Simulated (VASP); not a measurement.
# W in VASP: a series of runs

W is run at these levels: LDA; tasks: single point.

Everything below comes from runs of VASP 6.6.1. Logs are shortened: lines on timing, memory, paths and dates and some standing lists are left out, and cuts for length are marked.

## Step 1: The cell of the first run

The cell holds a slab with vacuum, 5 atoms: a = 2.715 Å, b = 2.715 Å, c = 24.866 Å, α = 90.00°, β = 90.00°, γ = 109.47°.

## Step 2: Single point, LDA

Input file INCAR:

```
  PREC = Accurate
  ENCUT = 520
  EDIFF = 1E-7
  ISMEAR = -1
  SIGMA = 0.05
  LREAL = F
  LASPH = T
  NELM = 80
  ALGO = Normal
  ISIF = 2
  LWAVE = F
  LCHARG = F
  LDIPOL = T
  IDIPOL = 3
  DIPOL = 0.5 0.5 0.500
  NBANDS = 43
  KPAR = 2
```

Input file KPOINTS:

```
Automatic mesh
0
Gamma
  16 16 1
```

Input file POSCAR:

```
W
1.0
    2.7147070646      0.0000000000      0.0000000000
   -0.9049023548      2.5594503657      0.0000000000
    0.0000000000      0.0000000000     24.8662000000
W
5
Direct
    0.0000000000      0.0000000000      0.3217219330
    0.5000000000      0.5000000000      0.4108609663
    0.0000000000      0.0000000000      0.5000000000
    0.5000000000      0.5000000000      0.5891390337
    0.0000000000      0.0000000000      0.6782780670
```

Potentials or basis: VASP PAW LDA potentials, release 64 (W_sv).

Command:

```sh
> cat potpaw_LDA.64/W_sv/POTCAR > POTCAR
> mpirun -np 2 vasp_std > vasp.out
```

OUTCAR:

```text
PREC = Accurate
   ENCUT = 520
   EDIFF = 1E-7
   ISMEAR = -1
   LREAL = F
   LASPH = T
   NELM = 80
   ISIF = 2

 ion  position               nearest neighbor table
   1  0.000  0.000  0.322-   2 2.71   2 2.71   2 3.13   2 3.13
   2  0.500  0.500  0.411-   1 2.71   1 2.71   3 2.71   3 2.71   1 3.13   1 3.13   3 3.13   3 3.13

   3  0.000  0.000  0.500-   2 2.71   4 2.71   2 2.71   4 2.71   2 3.13   4 3.13   2 3.13   4 3.13

   4  0.500  0.500  0.589-   5 2.71   5 2.71   3 2.71   3 2.71   5 3.13   5 3.13   3 3.13   3 3.13

   5  0.000  0.000  0.678-   4 2.71   4 2.71   4 3.13   4 3.13

  LATTYP: Found a base centered orthorhombic cell.
 ALAT       =     3.1346737090
 B/A-ratio  =     1.4142135623
 C/A-ratio  =     7.9326278612

  Lattice vectors:

 A1 = (   2.7147070646,   0.0000000000,   0.0000000000)
 A2 = (  -0.9049023548,   2.5594503657,   0.0000000000)
 A3 = (   0.0000000000,   0.0000000000,  24.8662000000)

Analysis of symmetry for initial positions (statically):
=====================================================================
 Subroutine PRICEL returns:
 Original cell was already a primitive cell.

 Routine SETGRP: Setting up the symmetry group for a
 base centered orthorhombic supercell.

 Subroutine GETGRP returns: Found  8 space group operations
 (whereof  8 operations were pure point group operations)
 out of a pool of  8 trial point group operations.

The static configuration has the point symmetry D_2h.

Analysis of symmetry for dynamics (positions and initial velocities):
=====================================================================
 Subroutine PRICEL returns:
 Original cell was already a primitive cell.

 Routine SETGRP: Setting up the symmetry group for a
 base centered orthorhombic supercell.

 Subroutine GETGRP returns: Found  8 space group operations
 (whereof  8 operations were pure point group operations)
 out of a pool of  8 trial point group operations.

The dynamic configuration has the point symmetry D_2h.

 Subroutine INISYM returns: Found  8 space group operations
 (whereof  8 operations are pure point group operations),
 and found     1 'primitive' translations

----------------------------------------------------------------------------------------

                                     Primitive cell

  volume of cell :     172.7743

  direct lattice vectors                    reciprocal lattice vectors
     2.714707065  0.000000000  0.000000000     0.368363870  0.130236295  0.000000000
    -0.904902355  2.559450366  0.000000000     0.000000000  0.390708886  0.000000000
     0.000000000  0.000000000 24.866200000     0.000000000  0.000000000  0.040215232

  length of vectors
     2.714707065  2.714707065 24.866200000     0.390708886  0.390708886  0.040215232

  position of ions in fractional coordinates (direct lattice)
     0.000000000  0.000000000  0.321721933
     0.500000000  0.500000000  0.410860966
     0.000000000  0.000000000  0.500000000
     0.500000000  0.500000000  0.589139034
     0.000000000  0.000000000  0.678278067

  ion indices of the primitive-cell ions
   primitive index   ion index
                 1           1
                 2           2
                 3           3
                 4           4
                 5           5

----------------------------------------------------------------------------------------

 KPOINTS: Automatic mesh

Automatic generation of k-mesh.
 Grid dimensions read from file:
 generate k-points for:   16   16    1

 Generating k-lattice:

  Cartesian coordinates                     Fractional coordinates (reciprocal lattice)
     0.023022742  0.008139768  0.000000000     0.062500000 -0.000000000  0.000000000
     0.000000000  0.024419305  0.000000000     0.000000000  0.062500000  0.000000000
     0.000000000  0.000000000  0.040215232     0.000000000  0.000000000  1.000000000

  Length of vectors
     0.024419305  0.024419305  0.040215232

  Shift w.r.t. Gamma in fractional coordinates (k-lattice)
     0.000000000  0.000000000  0.000000000

 Subroutine IBZKPT returns following result:
 ===========================================

 Found     73 irreducible k-points:

 Following reciprocal coordinates:
            Coordinates               Weight
  0.000000  0.000000  0.000000      1.000000
  0.062500  0.000000  0.000000      4.000000
  0.125000  0.000000  0.000000      4.000000
  0.187500  0.000000  0.000000      4.000000
  0.250000  0.000000  0.000000      4.000000
  0.312500  0.000000  0.000000      4.000000
[... 16 lines left out ...]
 -0.125000  0.062500  0.000000      4.000000
 -0.062500  0.062500  0.000000      2.000000
 [... further k-points ...]
   k-points           NKPTS =     73   k-points in BZ     NKDIM =     73   number of bands    NBANDS=     43
   number of dos      NEDOS =    301   number of ions     NIONS =      5
   total plane-waves  NPLWV =  76800
   dimension x,y,z NGX =    20 NGY =   20 NGZ =  192
   dimension x,y,z NGXF=    40 NGYF=   40 NGZF=  384
   ions per type =               5
   NGX,Y,Z   is equivalent  to a cutoff of  12.25, 12.25, 12.84 a.u.
   NGXF,Y,Z  is equivalent  to a cutoff of  24.50, 24.50, 25.67 a.u.
 SYSTEM =  unknown system
   PREC   = accura    normal or accurate (medium, high low for compatibility)
   ISTART =      0    job   : 0-new  1-cont  2-samecut
   ICHARG =      2    charge: 1-file 2-atom 10-const
   ISPIN  =      1    spin polarized calculation?
   LNONCOLLINEAR =      F non collinear calculations
   LSORBIT =      F    spin-orbit coupling
   LASPH  =      T    aspherical Exc in radial PAW
   ENCUT  =  520.0 eV  38.22 Ry    6.18 a.u.   5.05  5.05 46.23*2*pi/ulx,y,z
   NELM   =     80;   NELMIN=  2; NELMDL= -5     # of ELM steps
   EDIFF  = 0.1E-06   stopping-criterion for ELM
   LREAL  =      F    real-space projection
   EDIFFG = 0.1E-05   stopping-criterion for IOM
   NSW    =      0    number of steps for IOM
   IBRION =     -1    ionic relax: 0-MD 1-quasi-New 2-CG
   NFREE  =      0    steps in history (QN), initial steepest desc. (CG)
   ISIF   =      2    stress and relaxation
   ISYM   =      2    0-nonsym 1-usesym 2-fastsym
   POTIM  = 0.5000    time-step for ionic-motion
   TEBEG  =    0.0;   TEEND  =   0.0 temperature during run
   PSTRESS=    0.0 pullay stress
   NELECT =      70.0000    total number of electrons
   NUPDOWN=      -1.0000    fix difference up-down
   EMIN   =  10.00;   EMAX   =-10.00  energy-range for DOS
   EFERMI =   0.00;   METHOD = LEGACY
   ISMEAR =    -1;   SIGMA  =   0.05  broadening in eV -4-tet -1-fermi 0-gaus
   EFERMI_NEDOS =   21; number of points for ismear=-14 and -15
   IALGO  =     38    algorithm
   IMIX   =      4    mixing-type and parameters
     AMIX     =   0.40;   BMIX     =  1.00
     AMIX_MAG =   1.60;   BMIX_MAG =  1.00
  volume/ion in A,a.u.               =      34.55       233.19
  Fermi-wavevector in a.u.,A,eV,Ry     =   1.211382  2.289180 19.965822  1.467447
  Thomas-Fermi vector in A             =   2.346899
   LORBIT       =      0    0 simple, 1 ext, 2 COOP (PROOUT), +10 PAW based schemes
   GGA     = CA    functional components
   LHFCALC =     F    Hartree Fock is set to
   AEXX    =    0.0000 exact exchange contribution
   IVDW    =     0    specifies the selected vdW correction
   LEPSILON=     F    determine dielectric tensor
   LRPA    =     F    only Hartree local field effects (RPA)
 non-spin polarized calculation
  energy-cutoff  :      520.00
  volume of cell :      172.77
 maximum number of plane-waves:      4710
   NGX = 11   NGY = 11   NGZ = 93

 dipolmoment           0.000000      0.000000     -0.000000 electrons x Angstroem

 number of electron      70.0000006 magnetization

 dipolmoment           0.000000      0.000000      0.000000 electrons x Angstroem

 Free energy of the ion-electron system (eV)
  ---------------------------------------------------
  ext. energy  EPLUGINS =         0.00000000
  ---------------------------------------------------
  free energy    TOTEN  =       -67.32859258 eV

  energy without entropy =      -67.29600506  energy(sigma->0) =      -67.31229882

 E-fermi :   2.4563     XC(G=0):  -7.1584

 val. band max:        2.4395526799   @ k =   0.2500   0.1250   0.0000
 cond. band min:       2.4568963597   @ k =   0.3750   0.3125   0.0000
 fundamental gap:      0.0173436798
 Fermi energy:         2.4562668406

 k-point     1 :       0.0000    0.0000    0.0000
  band No.  band energies     occupation
      1     -71.3045      2.00000
      2     -71.2721      2.00000
      3     -71.1829      2.00000
      4     -71.0985      2.00000
      5     -71.0968      2.00000
      6     -36.3989      2.00000
[... 35 lines left out ...]
     42       4.4343      0.00000
     43       4.6886      0.00000

 k-point     2 :       0.0625    0.0000    0.0000
  band No.  band energies     occupation
      1     -71.3004      2.00000
      2     -71.2688      2.00000
      3     -71.1806      2.00000
      4     -71.0959      2.00000
      5     -71.0943      2.00000
      6     -36.3846      2.00000
[... 35 lines left out ...]
     42       4.4255      0.00000
     43       4.6091      0.00000

 k-point     3 :       0.1250    0.0000    0.0000
  band No.  band energies     occupation
      1     -71.2886      2.00000
      2     -71.2593      2.00000
      3     -71.1741      2.00000
      4     -71.0885      2.00000
      5     -71.0873      2.00000
      6     -36.3433      2.00000
[... 919 lines left out ...]
      6     -36.3563      2.00000
[... 35 lines left out ...]
     42       3.9132      0.00000
     43       4.1760      0.00000

 k-point    24 :      -0.0625    0.0625    0.0000
  band No.  band energies     occupation
      1     -71.2988      2.00000
      2     -71.2668      2.00000
      3     -71.1781      2.00000
      4     -71.0936      2.00000
      5     -71.0920      2.00000
      6     -36.3842      2.00000
[... 35 lines left out ...]
     42       4.2948      0.00000
     43       4.3016      0.00000

 [... further k-points ...]

------------------------ aborting loop because EDIFF is reached ----------------------------------------

 vacuum level on the upper side and lower side of the slab       (xc-potential included)        -0.095        -0.095

  FORCE on cell =-STRESS in cart. coord.  units (eV):
  Direction    XX          YY          ZZ          XY          YZ          ZX
  --------------------------------------------------------------------------------------
  -------------------------------------------------------------------------------------
  Total       -4.7379351     -5.0048244     -2.1385316     -0.3774385      0.0000000      0.0000000
  in kB      -43.9360065    -46.4109353    -19.8311155     -3.5000779      0.0000000      0.0000000
  external PRESSURE =     -36.7260191 kB  Pullay stress =       0.0000000 kB

 VOLUME and BASIS-vectors are now :
 -----------------------------------------------------------------------------
  energy-cutoff  :      520.00
  volume of cell :      172.77
      direct lattice vectors                 reciprocal lattice vectors
     2.714707065  0.000000000  0.000000000     0.368363870  0.130236295  0.000000000
    -0.904902355  2.559450366  0.000000000     0.000000000  0.390708886  0.000000000
     0.000000000  0.000000000 24.866200000     0.000000000  0.000000000  0.040215232

 POSITION                                       TOTAL-FORCE (eV/Angst)
 -----------------------------------------------------------------------------------
      0.00000      0.00000      8.00000         0.000000     -0.000000      0.560381
      0.90490      1.27973     10.21655         0.000000      0.000000     -0.651328
      0.00000      0.00000     12.43310         0.000000      0.000000      0.000000
      0.90490      1.27973     14.64965         0.000000     -0.000000      0.651328
      0.00000      0.00000     16.86620        -0.000000      0.000000     -0.560381
 -----------------------------------------------------------------------------------
    total drift:                               -0.000000     -0.000000      0.000000

  FREE ENERGIE OF THE ION-ELECTRON SYSTEM (eV)
  ---------------------------------------------------
  free  energy   TOTEN  =       -67.3285925831 eV

  energy  without entropy=      -67.2960050557  energy(sigma->0) =      -67.31229882

 vacuum level on the upper side and lower side of the slab         7.551         7.551
```

Run time: 4.4 min. Hardware: 2 MPI ranks of AMD EPYC 9R45 (Zen 5), shared host; peak memory 0.45 GiB.

Results:

| Property | Result |
| --- | --- |
| Free energy | -67.3286 eV |
| Largest force | 0.651 eV/Å |
| Band gap on the k mesh | zero (bands 35 and 36 overlap by 2.21 eV) |

Forces in eV/Å, atoms in the order of the input:
```
W    0.000  0.000  0.560
W    0.000  0.000 -0.651
W    0.000  0.000  0.000
W    0.000  0.000  0.651
W    0.000  0.000 -0.560
```

Levels at points of the mesh, in eV from the Fermi level:
```
           k point  band 32  band 33  band 34  band 35  band 36  band 37  band 38  band 39
(0.00, 0.00, 0.00)    -1.46    -1.34    -1.33    -0.95    -0.14     0.21     0.71     1.61
(0.50, 0.00, 0.00)    -1.11    -0.57     0.67     1.40     1.82     1.87     1.96     2.29
(0.50, 0.50, 0.00)    -0.30     0.42     0.59     0.93     1.66     1.92     1.98     2.07
```

Caveat: spin-orbit coupling is left out, which moves the levels of the heavy elements.

## Step 3: Single point, LDA

Input file INCAR:

```
PREC = Accurate
ENCUT = 520
EDIFF = 1E-6
ISMEAR = -1
SIGMA = 0.05
LREAL = F
LASPH = T
NELM = 100
ALGO = Normal
ISIF = 2
LWAVE = F
LCHARG = T
LDIPOL = T
IDIPOL = 3
DIPOL = 0.5 0.5 0.500
GGA = CA
LVHAR = T
LVACPOTAV = T
NBANDS = 43
KPAR = 2
```

KPOINTS is that of step 2.

Input file POSCAR:

```
W
1.0
    2.7147070646      0.0000000000      0.0000000000
   -0.9049023548      2.5594503657      0.0000000000
    0.0000000000      0.0000000000     24.8662000000
W
5
Direct
    0.0000000000      0.0000000000      0.3246288339
    0.5000000000      0.5000000000      0.4106519672
    0.0000000000      0.0000000000      0.5000000000
    0.5000000000      0.5000000000      0.5893480340
    0.0000000000      0.0000000000      0.6753711649
```

Potentials or basis: VASP PAW LDA potentials, release 64 (W_sv).

Command:

```sh
> cat potpaw_LDA.64/W_sv/POTCAR > POTCAR
> mpirun -np 2 vasp_std > vasp.out
```

Wall time 3.7 min (2 MPI ranks of AMD EPYC 9R45 (Zen 5), shared host); peak memory 0.44 GiB.

Results (log left out):

| Quantity | Value |
| --- | --- |
| Free energy | -67.3664 eV |
| Largest force | 0.100 eV/Å |
| Band gap on the k mesh | zero (bands 35 and 36 overlap by 2.24 eV) |

Forces in eV/Å, atoms in the order of the input:
```
W    0.000  0.000 -0.100
W    0.000  0.000  0.008
W    0.000  0.000  0.000
W    0.000  0.000 -0.008
W    0.000  0.000  0.100
```

Levels at points of the mesh, in eV from the Fermi level:
| k point | band 32 | band 33 | band 34 | band 35 | band 36 | band 37 | band 38 | band 39 |
| --- | --- | --- | --- | --- | --- | --- | --- | --- |
| (0.00, 0.00, 0.00) | -1.38 | -1.31 | -1.25 | -1.04 | -0.03 | 0.01 | 0.88 | 1.63 |
| (0.50, 0.00, 0.00) | -1.08 | -0.59 | 0.66 | 1.42 | 1.85 | 1.87 | 1.98 | 2.24 |
| (0.50, 0.50, 0.00) | -0.35 | 0.41 | 0.82 | 1.01 | 1.87 | 2.05 | 2.10 | 2.14 |

Caveat: spin-orbit coupling is left out, which moves the levels of the heavy elements.

## Step 4: Single point, LDA

Input file INCAR:

```
SYSTEM = W
PREC = Accurate ; ENCUT = 520
EDIFF = 1E-7 ; ISMEAR = -1
SIGMA = 0.05 ; LREAL = .FALSE.
LASPH = .TRUE. ; NELM = 60
ALGO = Normal ; ISIF = 2
LWAVE = .FALSE. ; LCHARG = .TRUE.
LDIPOL = .TRUE. ; IDIPOL = 3
DIPOL = 0.5 0.5 0.500 ; GGA = CA
LVHAR = .TRUE. ; LVACPOTAV = .TRUE.
NBANDS = 43 ; KPAR = 2
```

Input file KPOINTS:

```
regular mesh
0
G
  16 16 1
  0 0 0
```

POSCAR is that of step 3.

Command:

```sh
> cat potpaw_LDA.64/W_sv/POTCAR > POTCAR
> mpirun -np 2 vasp_std > vasp.out
```

It took 3.9 min on 2 MPI ranks of AMD EPYC 9R45 (Zen 5), shared host; peak memory 0.45 GiB.

The run converged. Its results:

* Free energy: -67.3664 eV
* Largest force: 0.100 eV/Å
* Band gap on the k mesh: zero (bands 35 and 36 overlap by 2.24 eV)

Forces in eV/Å, atoms in the order of the input:
```
W    0.000  0.000 -0.100
W    0.000  0.000  0.008
W    0.000  0.000  0.000
W    0.000  0.000 -0.008
W    0.000  0.000  0.100
```

Levels at points of the mesh, in eV from the Fermi level:
| k point | band 32 | band 33 | band 34 | band 35 | band 36 | band 37 | band 38 | band 39 |
| --- | --- | --- | --- | --- | --- | --- | --- | --- |
| (0.00, 0.00, 0.00) | -1.38 | -1.31 | -1.25 | -1.04 | -0.03 | 0.01 | 0.88 | 1.63 |
| (0.50, 0.00, 0.00) | -1.08 | -0.59 | 0.66 | 1.42 | 1.85 | 1.87 | 1.98 | 2.24 |
| (0.50, 0.50, 0.00) | -0.35 | 0.41 | 0.82 | 1.01 | 1.87 | 2.05 | 2.10 | 2.14 |

Caveat: spin-orbit coupling is left out, which moves the levels of the heavy elements.
